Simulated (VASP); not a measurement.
## Mg: single point with PBEsol

Crystal: Mg.

```xyz
2
Lattice="3.0870 0.0000 0.0000 -1.5435 2.6734 0.0000 0.0000 0.0000 4.9911" Properties=species:S:1:pos:R:3 pbc="T T T"
Mg    0.0000    1.7823    1.2478
Mg    1.5435    0.8911    3.7433
```

```json
{"Program": "VASP 6.6.1", "Task": "single point", "Functional": "PBEsol", "Potentials or basis": "VASP PAW PBE potentials, release 64 (Mg)", "Cutoff": "600 eV", "k mesh": "13 × 13 × 7", "Occupations": "fermi-dirac, width 0.1 eV", "Spin": "no spin polarisation"}
```

```
Pressure               : 4.0 GPa
Band gap on the k mesh : zero (bands 2 and 3 overlap by 2.36 eV)
```

Levels at points of the mesh, in eV from the Fermi level:
```csv
k point,band 1,band 2,band 3,band 4,band 5,band 6
"(0.00, 0.00, 0.00)",-7.44,-1.87,-1.22,11.49,11.49,11.83
```

Run time: 18 s on 1 thread of Intel(R) Xeon(R) Processor (Emerald Rapids), on a shared host, peak memory 0.19 GiB.

Caveat: the cell stands under pressure; the PAW data sets were made with another functional, which shifts forces and pressure a little.
